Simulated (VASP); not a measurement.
# Ga15N15F (a cell with a defect) in VASP: single point with PBE

Aim: the single point of Ga15N15F (a cell with a defect) with PBE.

Everything below comes from runs of VASP 6.6.1. Logs are shortened: lines on timing, memory, paths and dates and some standing lists are left out, and cuts for length are marked.

## (1) The cell of the first run

The cell holds a defect, 31 atoms: a = 6.437 Å, b = 6.437 Å, c = 10.487 Å, α = 90.00°, β = 90.00°, γ = 120.00°.

## (2) Single point, PBE, collinear spin

File INCAR:

```
SYSTEM = Ga15N15F
PREC = Accurate ; ENCUT = 520
EDIFF = 1E-6 ; ISMEAR = 0
SIGMA = 0.01 ; LREAL = Auto
LASPH = .TRUE. ; NELM = 150
ALGO = Normal ; ISIF = 2
LWAVE = .FALSE. ; LCHARG = .TRUE.
ISPIN = 2 ; MAGMOM = 0 0.01 0 0 0 0.09 0 0 0 0 0 0 0 0 0 0.08 0.02 0.06 0.02 0.04 0.02 0.01 0.07 0.44 0.02 0.06 0.57 0.58 0.02 0.05 0
LORBIT = 11 ; NUPDOWN = 3.0
GGA = PE ; LELF = .TRUE.
LVHAR = .TRUE. ; NBANDS = 164
```

File KPOINTS:

```
Automatic mesh
0
Gamma
  1 1 1
  0.25 0.25 0.25
```

File POSCAR:

```
Ga15N15F
1.0
    6.4372426888      0.0000000007      0.0000000000
   -3.2186213488      5.5748157007      0.0000000000
    0.0000000000      0.0000000000     10.4870679900
Ga F N
15 1 15
Direct
    0.3403209679      0.1697732527      0.2338399878
    0.1550885333      0.3370882213      0.5032966863
    0.3247051382      0.1539974288      0.7478428251
    0.1625352861      0.3316756205      0.9986524858
    0.3329230248      0.6635835205      0.2515002470
    0.1675820640      0.8429042336      0.5046950400
    0.3307440801      0.6588935820      0.7529606603
    0.1638267524      0.8305509068      0.9986534032
    0.8326551247      0.1611455807      0.2508158672
    0.8314968642      0.1557564438      0.7486069100
    0.6676224574      0.3332071985      0.9974084983
    0.8338158167      0.6657117579      0.2511928033
    0.6536839406      0.8259814396      0.5021895172
    0.8301554390      0.6630959437      0.7502539854
    0.6620641103      0.8301292874      1.0010100087
    0.3994446995      0.2699905748      0.4121031316
    0.1658409365      0.3315479551      0.1865814798
    0.3311662531      0.1650224374      0.9395862772
    0.1645962873      0.3274167391      0.6900261558
    0.3254961806      0.6635878530      0.4396166659
    0.1687013292      0.8324141386      0.1880389596
    0.3307063350      0.6633872300      0.9400944808
    0.1606529825      0.8201049149      0.6958912898
    0.8429192261      0.1460125313      0.4344093282
    0.6752446620      0.3352643403      0.1861480051
    0.8302758739      0.1618618565      0.9382744393
    0.6629458809      0.3253927885      0.7103256088
    0.8467839074      0.7029997278      0.4325415284
    0.6638244192      0.8294476300      0.1873596270
    0.8309366110      0.6662470646      0.9396318204
    0.6604894662      0.8245404383      0.6901327268
```

Potentials or basis: VASP PAW PBE potentials, release 64 (Ga_d, F, N).

Command:

```bash
> cat potpaw_PBE.64/Ga_d/POTCAR potpaw_PBE.64/F/POTCAR potpaw_PBE.64/N/POTCAR > POTCAR
> mpirun -np 1 vasp_std > vasp.out
```

OUTCAR:

```text
SYSTEM = Ga15N15F
   PREC = Accurate
   ENCUT = 520
   EDIFF = 1E-6
   ISMEAR = 0
   LREAL = Auto
   LASPH = .TRUE.
   NELM = 150
   ISIF = 2
   ISPIN = 2
   LORBIT = 11
   NUPDOWN = 3.0
   GGA = PE

 ion  position               nearest neighbor table
   1  0.340  0.170  0.234-  25 1.93  17 1.94  21 1.94  16 1.95
   2  0.155  0.337  0.503-  24 1.90  20 1.94  19 1.96  16 2.06
   3  0.325  0.154  0.748-  27 1.93  23 1.94  19 1.96  18 2.01
   4  0.163  0.332  0.999-  22 1.95  26 1.96  18 1.97  17 1.97
   5  0.333  0.664  0.252-  29 1.96  17 1.97  21 1.97  20 1.97
   6  0.168  0.843  0.505-  28 1.95  20 2.00  23 2.01
   7  0.331  0.659  0.753-  23 1.94  31 1.95  19 1.96  22 1.96
   8  0.164  0.831  0.999-  30 1.96  22 1.96  18 1.96  21 1.99
   9  0.833  0.161  0.251-  24 1.93  29 1.97  25 1.97  17 1.98
  10  0.831  0.156  0.749-  27 1.93  31 1.95  19 1.96  26 1.99
  11  0.668  0.333  0.997-  30 1.95  26 1.96  18 1.97  25 1.98
  12  0.834  0.666  0.251-  28 1.91  25 1.96  29 1.98  21 1.98
  13  0.654  0.826  0.502-  28 1.92  24 1.93  20 1.94  31 1.97
  14  0.830  0.663  0.750-  27 1.93  23 1.93  31 1.95  30 1.99
  15  0.662  0.830  0.001-  29 1.95  22 1.95  26 1.96  30 1.96
  16  0.399  0.270  0.412-   1 1.95   2 2.06
  17  0.166  0.332  0.187-   1 1.94   4 1.97   5 1.97   9 1.98
  18  0.331  0.165  0.940-   8 1.96   4 1.97  11 1.97   3 2.01
  19  0.165  0.327  0.690-   3 1.96  10 1.96   2 1.96   7 1.96
  20  0.325  0.664  0.440-   2 1.94  13 1.94   5 1.97   6 2.00
  21  0.169  0.832  0.188-   1 1.94   5 1.97  12 1.98   8 1.99
  22  0.331  0.663  0.940-   4 1.95  15 1.95   8 1.96   7 1.96
  23  0.161  0.820  0.696-  14 1.93   3 1.94   7 1.94   6 2.01
  24  0.843  0.146  0.434-   2 1.90  13 1.93   9 1.93
  25  0.675  0.335  0.186-   1 1.93  12 1.96   9 1.97  11 1.98
  26  0.830  0.162  0.938-   4 1.96  11 1.96  15 1.96  10 1.99
  27  0.663  0.325  0.710-   3 1.93  10 1.93  14 1.93
  28  0.847  0.703  0.433-  12 1.91  13 1.92   6 1.95
  29  0.664  0.829  0.187-  15 1.95   5 1.96   9 1.97  12 1.98
  30  0.831  0.666  0.940-  11 1.95   8 1.96  15 1.96  14 1.99
  31  0.660  0.825  0.690-  10 1.95  14 1.95   7 1.95  13 1.97

  LATTYP: Found a hexagonal cell.
 ALAT       =     6.4372426888
 C/A-ratio  =     1.6291242224

  Lattice vectors:

 A1 = (   6.4372426888,   0.0000000007,   0.0000000000)
 A2 = (  -3.2186213488,   5.5748157007,   0.0000000000)
 A3 = (   0.0000000000,   0.0000000000,  10.4870679900)

Analysis of symmetry for initial positions (statically):
=====================================================================
 Subroutine PRICEL returns:
 Original cell was already a primitive cell.

 Routine SETGRP: Setting up the symmetry group for a
 hexagonal supercell.

 Subroutine GETGRP returns: Found  1 space group operations
 (whereof  1 operations were pure point group operations)
 out of a pool of 24 trial point group operations.

[... 213 lines left out ...]
  energy without entropy =     -183.92076773  energy(sigma->0) =     -183.92076773

 E-fermi :   4.3242     XC(G=0): -11.2320

 val. band max:        7.0252035078   @ k =   0.2500   0.5000   0.2500
 cond. band min:       4.5858287103   @ k =  -0.2500   0.5000   0.2500
 fundamental gap:     -2.4393747974
 Fermi energy:         7.0692758796

 spin component 1

 k-point     1 :       0.2500    0.2500    0.2500
  band No.  band energies     occupation
      1     -18.8499      1.00000
      2     -11.0614      1.00000
      3     -10.8252      1.00000
      4     -10.7889      1.00000
      5     -10.7616      1.00000
      6     -10.6382      1.00000
[... 907 lines left out ...]
    149      10.2623      0.00000
    150      10.4187      0.00000
 Fermi energy:         4.3242433094

 spin component 2

 k-point     1 :       0.2500    0.2500    0.2500
  band No.  band energies     occupation
      1     -18.7159      1.00000
      2     -10.9691      1.00000
      3     -10.7542      1.00000
      4     -10.7349      1.00000
      5     -10.6722      1.00000
      6     -10.5891      1.00000
[... 907 lines left out ...]
    149      10.3768      0.00000
    150      10.5271      0.00000
 [bands above 150 left out]

------------------------ aborting loop because EDIFF is reached ----------------------------------------

  FORCE on cell =-STRESS in cart. coord.  units (eV):
  Direction    XX          YY          ZZ          XY          YZ          ZX
  --------------------------------------------------------------------------------------
  -------------------------------------------------------------------------------------
  Total        1.8113191      2.7209432      9.3474220      0.7268766     -1.6874754     -0.2147947
  in kB        7.7111840     11.5836542     39.7940325      3.0944735     -7.1839542     -0.9144284
  external PRESSURE =      19.6962902 kB  Pullay stress =       0.0000000 kB

 VOLUME and BASIS-vectors are now :
 -----------------------------------------------------------------------------
  energy-cutoff  :      520.00
  volume of cell :      376.34
      direct lattice vectors                 reciprocal lattice vectors
     6.437242689  0.000000001  0.000000000     0.155346015  0.089689064  0.000000000
    -3.218621349  5.574815701  0.000000000    -0.000000000  0.179378127  0.000000000
     0.000000000  0.000000000 10.487067990     0.000000000  0.000000000  0.095355537

 POSITION                                       TOTAL-FORCE (eV/Angst)
 -----------------------------------------------------------------------------------
      1.64429      0.94645      2.45230        -0.058911      0.022455     -0.104469
     -0.08662      1.87920      5.27811        -0.105094     -0.124551     -0.073084
      1.59455      0.85851      7.84268        -0.095962      0.013753     -0.000696
     -0.02126      1.84903     10.47294         0.072847     -0.015531      0.054608
      0.00728      3.69936      2.63750        -0.028317      0.020328      0.012201
     -1.63422      4.69904      5.29277         0.018239     -0.001945     -0.042901
[... 23 lines left out ...]
      3.20454      3.71420      9.85398        -0.030303     -0.026653      0.013414
      1.59785      4.59666      7.23747         0.016794     -0.009183      0.076698
 -----------------------------------------------------------------------------------
    total drift:                                0.003409      0.004002      0.001257

  FREE ENERGIE OF THE ION-ELECTRON SYSTEM (eV)
  ---------------------------------------------------
  free  energy   TOTEN  =      -183.9207677313 eV

  energy  without entropy=     -183.9207677313  energy(sigma->0) =     -183.92076773

 total charge

# of ion       s       p       d       tot
------------------------------------------
    1        0.798   0.815  10.169  11.782
    2        0.796   0.803  10.152  11.751
    3        0.794   0.874  10.165  11.833
    4        0.795   0.873  10.167  11.835
    5        0.789   0.853  10.158  11.800
    6        0.874   0.752  10.082  11.708
[... 23 lines left out ...]
   30        1.238   2.481   0.000   3.719
   31        1.233   2.494   0.000   3.727
--------------------------------------------------
tot         32.376  54.136 152.403 238.915

 magnetization (x)

# of ion       s       p       d       tot
------------------------------------------
    1        0.003   0.006   0.000   0.010
    2        0.007   0.017   0.009   0.033
    3       -0.007  -0.010   0.012  -0.004
    4       -0.001   0.002   0.002   0.004
    5       -0.001  -0.000   0.001   0.000
    6        0.119   0.119   0.008   0.246
[... 23 lines left out ...]
   30        0.003   0.045   0.000   0.047
   31       -0.000   0.002   0.000   0.002
--------------------------------------------------
tot          0.198   1.766   0.087   2.051
```

stdout:

```text
POSCAR found type information on POSCAR GaF N
 POSCAR found :  3 types and      31 ions
 scaLAPACK will be used
 LDA part: xc-table for (Slater+PW92), standard interpolation
 POSCAR, INCAR and KPOINTS ok, starting setup
 FFT: planning ... GRIDC
 FFT: planning ... GRID_SOFT
 FFT: planning ... GRID
 WAVECAR not read
 entering main loop
```

Run time: 36 min. Hardware: 1 thread of Intel Xeon Platinum 8488C (Sapphire Rapids), shared host; peak memory 0.86 GiB.

Results:

```yaml
Free_energy: -183.9208 eV
Pressure: 2.0 GPa
Largest_force: 0.244 eV/Å
Net_moment: 3.00 μB per cell
Site_moments: Ga +0.01, +0.03, -0.00, +0.00, +0.25 (each value once); F +0.07; N +0.01, +0.05, +0.02, +0.07, +0.35, +0.50, +0.47, +0.00 (each value once) μB
Valence_electrons_inside_the_program's_atomic_spheres: Ga 11.78, 11.75, 11.83, 11.84, 11.80, 11.71, 11.85, 11.82, 11.86 (each value once); F 6.08; N 3.72, 3.71, 3.73, 3.66, 3.64, 3.65 (each value once)
```

Forces on the atoms (eV/Å):
```
Ga  -0.059  0.022 -0.104
Ga  -0.105 -0.125 -0.073
Ga  -0.096  0.014 -0.001
Ga   0.073 -0.016  0.055
Ga  -0.028  0.020  0.012
Ga   0.018 -0.002 -0.043
Ga  -0.047  0.056  0.013
Ga   0.100 -0.030  0.007
Ga   0.005  0.016  0.139
Ga   0.007 -0.023  0.001
Ga   0.048 -0.047  0.043
Ga  -0.083  0.053  0.032
Ga   0.077  0.058 -0.086
Ga  -0.062  0.072 -0.055
Ga   0.042 -0.047  0.039
F   -0.046  0.022  0.133
N   -0.029  0.059 -0.034
N    0.005 -0.011 -0.039
N    0.072  0.000  0.019
N   -0.090  0.091 -0.006
N    0.003  0.018 -0.009
N   -0.021  0.002 -0.034
N    0.030 -0.048  0.001
N    0.219 -0.069 -0.083
N   -0.020 -0.072 -0.052
N    0.024  0.026 -0.049
N    0.012 -0.002  0.029
N   -0.036  0.031  0.095
N   -0.001 -0.033 -0.041
N   -0.030 -0.027  0.013
N    0.017 -0.009  0.077
```

Stress tensor (GPa, compression positive):
```
 0.77  0.31 -0.09
 0.31  1.16 -0.72
-0.09 -0.72  3.98
```

Caveat: the k points lie up to 0.56 Å⁻¹ apart; the total moment is fixed, so each spin has its own Fermi level and the state may be an excited one.
